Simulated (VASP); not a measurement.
# GaAs (P1) in VASP: notebook

GaAs is run at these levels: PBE; tasks: single point.

All numbers are computed with VASP 6.6.1; they aren't measurements. Logs are shortened: lines on timing, memory, paths and dates and some standing lists are left out, and cuts for length are marked.

### Step 1. The cell of the first run

The typed cell holds 36 atoms: a = 12.198 Å, b = 12.198 Å, c = 8.132 Å, α = 60.00°, β = 60.00°, γ = 60.00°.

### Step 2. Single point, PBE

Contents of INCAR:

```
SYSTEM = GaAs
PREC = Accurate
ENCUT = 500
EDIFF = 1E-6
ISMEAR = -1
SIGMA = 0.1
LREAL = Auto
LASPH = .TRUE.
NELM = 120
ALGO = Normal
ISIF = 2
LWAVE = .FALSE.
LCHARG = .TRUE.
GGA = PE
LVHAR = .TRUE.
NBANDS = 186
GGA_COMPAT = .FALSE.
KPAR = 4
```

Contents of KPOINTS:

```
regular mesh
0
G
  2 2 3
  0 0 0
```

Contents of POSCAR:

```
GaAs
1.0
    0.0000000000      8.6252730000      8.6252730000
    8.6252730000      0.0000000000      8.6252730000
    5.7501820000      5.7501820000      0.0000000000
Ga As
18 18
Direct
    0.0076670000     -0.0021740000      0.0019420000
   -0.0013600000     -0.0024640000      0.4947140000
   -0.0029730000      0.3347170000     -0.0026930000
   -0.0024380000      0.3342130000      0.5011310000
   -0.0050420000      0.6714000000     -0.0062250000
   -0.0008090000      0.6682500000      0.4821210000
    0.3379260000     -0.0036290000     -0.0010480000
    0.3277310000      0.0073370000      0.5028330000
    0.3294200000      0.3343010000     -0.0111690000
    0.3292070000      0.3387270000      0.5044180000
    0.3327120000      0.6629310000      0.0007680000
    0.3355030000      0.6652500000      0.5035940000
    0.6627080000     -0.0001060000     -0.0038030000
    0.6590390000     -0.0005710000      0.4986080000
    0.6684540000      0.3321610000     -0.0000560000
    0.6676470000      0.3399550000      0.5046960000
    0.6683280000      0.6732200000     -0.0069160000
    0.6689770000      0.6709890000      0.5106090000
    0.0838140000      0.0860720000      0.1181030000
    0.0805660000      0.0816530000      0.6235890000
    0.0728470000      0.4205710000      0.1230720000
    0.0835060000      0.4138650000      0.6259420000
    0.0826560000      0.7500630000      0.1260770000
    0.0825670000      0.7490510000      0.6222280000
    0.4095600000      0.0838020000      0.1163420000
    0.4162060000      0.0834640000      0.6172070000
    0.4171340000      0.4104780000      0.1249510000
    0.4145180000      0.4099480000      0.6204340000
    0.4195270000      0.7493840000      0.1221830000
    0.4151750000      0.7549490000      0.6229620000
    0.7464450000      0.0824850000      0.1281070000
    0.7490920000      0.0855920000      0.6178470000
    0.7488590000      0.4151660000      0.1217800000
    0.7524680000      0.4181600000      0.6220720000
    0.7524260000      0.7530490000      0.1259280000
    0.7540580000      0.7552350000      0.6262610000
```

Potentials or basis: VASP PAW PBE potentials, release 64 (Ga_d, As).

On the command line:

```sh
> cat potpaw_PBE.64/Ga_d/POTCAR potpaw_PBE.64/As/POTCAR > POTCAR
> mpirun -np 4 vasp_std > vasp.out
```

OUTCAR:

```text
SYSTEM = GaAs
   PREC = Accurate
   ENCUT = 500
   EDIFF = 1E-6
   ISMEAR = -1
   LREAL = Auto
   LASPH = .TRUE.
   NELM = 120
   ISIF = 2
   GGA = PE

 ion  position               nearest neighbor table
   1  0.008  0.998  0.002-  19 2.41  23 2.47  20 2.52  31 2.60
   2  0.999  0.998  0.495-  24 2.48  32 2.49  19 2.50  20 2.51
   3  0.997  0.335  0.997-  21 2.45  22 2.47  33 2.47  19 2.48
   4  0.998  0.334  0.501-  34 2.44  22 2.48  21 2.51  20 2.52
   5  0.995  0.671  0.994-  35 2.42  24 2.47  21 2.50  23 2.54
   6  0.999  0.668  0.482-  23 2.37  36 2.45  22 2.54  24 2.57
[... 28 lines left out ...]
  35  0.752  0.753  0.126-   5 2.42  13 2.46  17 2.52  18 2.55
  36  0.754  0.755  0.626-  17 2.44  14 2.44   6 2.45  18 2.45

  LATTYP: Found a base centered monoclinic cell.
 ALAT       =    17.7232512202
 B/A-ratio  =     0.6882472016
 C/A-ratio  =     0.4588314677
 COS(beta)  =    -0.2294157339

  Lattice vectors:

 A1 = (  -5.7501820000,   2.8750910000,   8.6252730000)
 A2 = (   2.8750910000,  -5.7501820000,   8.6252730000)
 A3 = (   5.7501820000,   5.7501820000,   0.0000000000)

Analysis of symmetry for initial positions (statically):
=====================================================================
 Subroutine PRICEL returns:
 Original cell was already a primitive cell.

 Routine SETGRP: Setting up the symmetry group for a
 base centered monoclinic supercell.

 Subroutine GETGRP returns: Found  1 space group operations
 (whereof  1 operations were pure point group operations)
 out of a pool of  4 trial point group operations.

The static configuration has the point symmetry C_1 .

Analysis of symmetry for dynamics (positions and initial velocities):
=====================================================================
 Subroutine PRICEL returns:
 Original cell was already a primitive cell.

 Routine SETGRP: Setting up the symmetry group for a
 base centered monoclinic supercell.

 Subroutine GETGRP returns: Found  1 space group operations
 (whereof  1 operations were pure point group operations)
 out of a pool of  4 trial point group operations.

The dynamic configuration has the point symmetry C_1 .

 Subroutine INISYM returns: Found  1 space group operations
 (whereof  1 operations are pure point group operations),
 and found     1 'primitive' translations

----------------------------------------------------------------------------------------

                                     Primitive cell

  volume of cell :     855.5734

  direct lattice vectors                    reciprocal lattice vectors
     0.000000000  8.625273000  8.625273000    -0.057969180  0.057969180  0.057969180
     8.625273000  0.000000000  8.625273000     0.057969180 -0.057969180  0.057969180
     5.750182000  5.750182000  0.000000000     0.086953769  0.086953769 -0.086953769

  length of vectors
    12.197978056 12.197978056  8.131985371     0.100405564  0.100405564  0.150608347

  position of ions in fractional coordinates (direct lattice)
     0.007667000  0.997826000  0.001942000
     0.998640000  0.997536000  0.494714000
     0.997027000  0.334717000  0.997307000
     0.997562000  0.334213000  0.501131000
     0.994958000  0.671400000  0.993775000
     0.999191000  0.668250000  0.482121000
[... 28 lines left out ...]
     0.752426000  0.753049000  0.125928000
     0.754058000  0.755235000  0.626261000

  ion indices of the primitive-cell ions
   primitive index   ion index
                 1           1
                 2           2
                 3           3
                 4           4
                 5           5
                 6           6
[... 28 lines left out ...]
                35          35
                36          36

----------------------------------------------------------------------------------------

 KPOINTS: regular mesh

[... 19 lines left out ...]
|           W    W    AA    RRRRR   N    N  II  N    N   GGGG   !!!           |
|           W    W   A  A   R    R  NN   N  II  NN   N  G    G  !!!           |
|           W    W  A    A  R    R  N N  N  II  N N  N  G       !!!           |
|           W WW W  AAAAAA  RRRRR   N  N N  II  N  N N  G  GGG   !            |
|           WW  WW  A    A  R   R   N   NN  II  N   NN  G    G                |
|           W    W  A    A  R    R  N    N  II  N    N   GGGG   !!!           |
|                                                                             |
|     Your reciprocal lattice and k-lattice belong to different lattice       |
|     classes:                                                                |
|                                                                             |
|        The reciprocal lattice is base-centered monoclinic,                  |
|        whereas your k-lattice is body-centered cubic.                       |
|                                                                             |
|     Results are often still useful ...                                      |
|                                                                             |
 -----------------------------------------------------------------------------

 Subroutine IBZKPT returns following result:
 ===========================================

 Found      8 irreducible k-points:

 Following reciprocal coordinates:
            Coordinates               Weight
  0.000000  0.000000  0.000000      1.000000
  0.500000  0.000000  0.000000      1.000000
  0.000000  0.500000  0.000000      1.000000
  0.500000  0.500000  0.000000      1.000000
  0.000000  0.000000  0.333333      2.000000
  0.500000  0.000000  0.333333      2.000000
  0.000000  0.500000 -0.333333      2.000000
  0.500000  0.500000  0.333333      2.000000
   k-points           NKPTS =      8   k-points in BZ     NKDIM =      8   number of bands    NBANDS=    186
   number of dos      NEDOS =    301   number of ions     NIONS =     36
   total plane-waves  NPLWV = 486000
   dimension x,y,z NGX =    90 NGY =   90 NGZ =   60
   dimension x,y,z NGXF=   180 NGYF=  180 NGZF=  120
   ions per type =              18  18
   NGX,Y,Z   is equivalent  to a cutoff of  12.27, 12.27, 12.27 a.u.
   NGXF,Y,Z  is equivalent  to a cutoff of  24.53, 24.53, 24.53 a.u.
 SYSTEM =  GaAs
   PREC   = accura    normal or accurate (medium, high low for compatibility)
   ISTART =      0    job   : 0-new  1-cont  2-samecut
   ICHARG =      2    charge: 1-file 2-atom 10-const
   ISPIN  =      1    spin polarized calculation?
   LNONCOLLINEAR =      F non collinear calculations
   LSORBIT =      F    spin-orbit coupling
   LASPH  =      T    aspherical Exc in radial PAW
   ENCUT  =  500.0 eV  36.75 Ry    6.06 a.u.  22.24 22.24 14.83*2*pi/ulx,y,z
   NELM   =    120;   NELMIN=  2; NELMDL= -5     # of ELM steps
   EDIFF  = 0.1E-05   stopping-criterion for ELM
   LREAL  =      T    real-space projection
   EDIFFG = 0.1E-04   stopping-criterion for IOM
   NSW    =      0    number of steps for IOM
   IBRION =     -1    ionic relax: 0-MD 1-quasi-New 2-CG
   NFREE  =      0    steps in history (QN), initial steepest desc. (CG)
   ISIF   =      2    stress and relaxation
   ISYM   =      2    0-nonsym 1-usesym 2-fastsym
   POTIM  = 0.5000    time-step for ionic-motion
   TEBEG  =    0.0;   TEEND  =   0.0 temperature during run
   PSTRESS=    0.0 pullay stress
   NELECT =     324.0000    total number of electrons
   NUPDOWN=      -1.0000    fix difference up-down
   EMIN   =  10.00;   EMAX   =-10.00  energy-range for DOS
   EFERMI =   0.00;   METHOD = LEGACY
   ISMEAR =    -1;   SIGMA  =   0.10  broadening in eV -4-tet -1-fermi 0-gaus
   EFERMI_NEDOS =   21; number of points for ismear=-14 and -15
   IALGO  =     38    algorithm
   IMIX   =      4    mixing-type and parameters
     AMIX     =   0.40;   BMIX     =  1.00
     AMIX_MAG =   1.60;   BMIX_MAG =  1.00
  volume/ion in A,a.u.               =      23.77       160.38
  Fermi-wavevector in a.u.,A,eV,Ry     =   1.184415  2.238221 19.086797  1.402840
  Thomas-Fermi vector in A             =   2.320630
   LORBIT       =      0    0 simple, 1 ext, 2 COOP (PROOUT), +10 PAW based schemes
   GGA     = PE    functional components
   LHFCALC =     F    Hartree Fock is set to
   AEXX    =    0.0000 exact exchange contribution
   IVDW    =     0    specifies the selected vdW correction
   LEPSILON=     F    determine dielectric tensor
   LRPA    =     F    only Hartree local field effects (RPA)
 non-spin polarized calculation
  energy-cutoff  :      500.00
  volume of cell :      855.57
 maximum number of plane-waves:     21771
 NGX is ok and might be reduce to    90
   NGX = 45   NGY = 45   NGZ = 29

 number of electron     324.0000006 magnetization

 Free energy of the ion-electron system (eV)
  ---------------------------------------------------
  ext. energy  EPLUGINS =         0.00000000
  ---------------------------------------------------
  free energy    TOTEN  =      -147.84077302 eV

  energy without entropy =     -147.79395609  energy(sigma->0) =     -147.81736456

 E-fermi :   3.6604     XC(G=0):  -9.3582

 val. band max:        3.6140484098   @ k =   0.0000   0.0000   0.0000
 cond. band min:       4.2815845422   @ k =   0.0000   0.5000   0.0000
 fundamental gap:      0.6675361323
 Fermi energy:         3.6603860802

 k-point     1 :       0.0000    0.0000    0.0000
  band No.  band energies     occupation
      1     -11.4634      2.00000
      2     -11.4253      2.00000
      3     -11.4214      2.00000
      4     -11.4053      2.00000
      5     -11.4006      2.00000
      6     -11.3910      2.00000
[... 1405 lines left out ...]
    173       6.5905      0.00000
    174       6.6529      0.00000
 [bands above 174 left out]

------------------------ aborting loop because EDIFF is reached ----------------------------------------

  FORCE on cell =-STRESS in cart. coord.  units (eV):
  Direction    XX          YY          ZZ          XY          YZ          ZX
  --------------------------------------------------------------------------------------
  -------------------------------------------------------------------------------------
  Total        1.7751684      1.6021484      1.8653863      1.7455128      2.2760041      0.8447626
  in kB        3.3242437      3.0002402      3.4931889      3.2687095      4.2621265      1.5819325
  external PRESSURE =       3.2725576 kB  Pullay stress =       0.0000000 kB

 VOLUME and BASIS-vectors are now :
 -----------------------------------------------------------------------------
  energy-cutoff  :      500.00
  volume of cell :      855.57
      direct lattice vectors                 reciprocal lattice vectors
     0.000000000  8.625273000  8.625273000    -0.057969180  0.057969180  0.057969180
     8.625273000  0.000000000  8.625273000     0.057969180 -0.057969180  0.057969180
     5.750182000  5.750182000  0.000000000     0.086953769  0.086953769 -0.086953769

 POSITION                                       TOTAL-FORCE (eV/Angst)
 -----------------------------------------------------------------------------------
      8.61769      0.07730      8.67265         0.053520     -0.823488     -0.463972
     11.44872     11.45824     17.21756         0.103300      0.015113      0.083683
      8.62172     14.33433     11.48666         0.028651     -0.086672     -0.187946
      5.76427     11.48584     11.48692        -0.485733      0.168956      0.071321
     11.50540     14.29617     14.37279        -0.120439      0.366677      0.235654
      8.53612     11.39058     14.38213         0.511361      1.090927     -0.209993
[... 28 lines left out ...]
      7.21936      7.21399     12.98513         0.244639     -0.178617     -0.633155
     10.11522     10.10507     13.01806        -0.233800     -0.169492     -0.202762
 -----------------------------------------------------------------------------------
    total drift:                               -0.011347     -0.006974      0.004330

  FREE ENERGIE OF THE ION-ELECTRON SYSTEM (eV)
  ---------------------------------------------------
  free  energy   TOTEN  =      -147.8407730207 eV

  energy  without entropy=     -147.7939560949  energy(sigma->0) =     -147.81736456
```

Run time: 13 min. Hardware: 4 MPI ranks of Intel Xeon Platinum 8375C at 2.90GHz (Ice Lake), shared host; peak memory 1.4 GiB.

Results:

| Property | Result |
| --- | --- |
| Free energy | -147.8408 eV |
| Pressure | 0.3 GPa |
| Largest force | 1.719 eV/Å |

Forces on the atoms (eV/Å):
```
Ga   0.054 -0.823 -0.464
Ga   0.103  0.015  0.084
Ga   0.029 -0.087 -0.188
Ga  -0.486  0.169  0.071
Ga  -0.120  0.367  0.236
Ga   0.511  1.091 -0.210
Ga  -0.376 -0.788 -0.433
Ga  -0.718 -0.468 -0.226
Ga   0.444  0.167 -0.295
Ga  -1.236 -0.582 -0.574
Ga  -0.089  0.184  0.149
Ga  -0.184 -0.213 -0.104
Ga   0.211 -0.083  0.347
Ga   0.159  0.183  0.746
Ga  -0.144 -0.171 -0.322
Ga  -0.825 -0.484 -0.538
Ga   0.024  0.599 -0.424
Ga  -0.301 -0.460 -0.216
As   0.084  0.523  0.205
As   0.223 -0.051 -0.021
As  -0.028  0.517  0.431
As   0.216 -0.463  0.137
As  -0.722 -0.504  0.319
As  -0.378 -0.119  0.032
As   0.666  0.906  0.516
As   0.872  0.162  0.018
As   0.116 -0.255  0.045
As   0.888  0.625  1.333
As  -0.042  0.033 -0.363
As  -0.035  0.288  0.004
As  -0.520  0.025  0.273
As   0.169 -0.107 -0.156
As   0.662  0.049  0.341
As   0.763  0.103  0.081
As   0.245 -0.179 -0.633
As  -0.234 -0.169 -0.203
```

Stress tensor (GPa, compression positive):
```
0.33 0.33 0.16
0.33 0.30 0.43
0.16 0.43 0.35
```

Caveat: forces of over 1 eV/Å act on the atoms, so gaps and moduli don't describe the material at rest.

[end of part 1 of 2]
